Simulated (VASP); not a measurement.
SnO:

```
Sn O
1.0
     3.79860    0.00000    0.00000
     0.00000    3.79860    0.00000
     0.00000    0.00000    4.84080
Sn O
2 2
Direct
  0.50000 0.00000 0.23690
  0.00000 0.50000 0.76310
  0.00000 0.00000 0.00000
  0.50000 0.50000 0.00000
```

* Program: VASP 6.6.1
* Task: relaxation of cell and atoms
* Functional: PBEsol
* Potentials or basis: VASP PAW PBE potentials, release 64 (Sn_d, O)
* Cutoff: 600 eV
* k mesh: 6 × 6 × 6
* Occupations: methfessel-paxton, width 0.01 eV
* Spin: no spin polarisation

At the start: pressure 0.8 GPa; volume 17.46 Å³/atom.

**Question.** Where does the relaxation end?

**Answer.** Over 11 steps the energy falls by 2.3 meV/atom and the volume is 17.09 Å³/atom (-2.1 %); space group P4/nmm (No. 129, to 0.1 Å) before and after.

Step by step:
```csv
step,energy change (eV),largest force (eV/Å),pressure (GPa),volume (Å³)
1,0.0000,0.2801,0.78,69.85
2,-0.0008,0.1310,-1.27,70.71
3,-0.0032,0.0563,-0.37,70.31
4,-0.0044,0.0585,-0.32,70.05
5,-0.0073,0.0358,-0.19,69.27
6,-0.0079,0.0770,0.32,67.72
7,-0.0088,0.0208,0.05,68.43
8,-0.0094,0.0148,0.02,68.36
9,-0.0094,0.0153,0.02,68.36
10,-0.0093,0.0181,-0.14,68.39
11,-0.0094,0.0040,-0.05,68.37
```

Final structure:
```yaml
crystal:
  lattice:
    - [3.80191, 0.00000, 0.00000]
    - [0.00000, 3.80191, 0.00000]
    - [0.00000, 0.00000, 4.72992]
  atoms:
    - { symbol: Sn, position: [0.50000, 0.00000, 0.24489] }
    - { symbol: Sn, position: [0.00000, 0.50000, 0.75511] }
    - { symbol: O, position: [0.00000, 0.00000, 0.00000] }
    - { symbol: O, position: [0.50000, 0.50000, 0.00000] }
```

Caveat: the PAW data sets were made with another functional, which shifts forces and pressure a little.

The PBEsol cell relaxation behind this (4 atoms in its input) needed 6.8 min (wall time) on one MPI rank of Intel Xeon Platinum 8259CL (Skylake/Cascade Lake). The command was `mpirun -np 1 vasp_std > vasp.out`. The host was shared with other jobs.
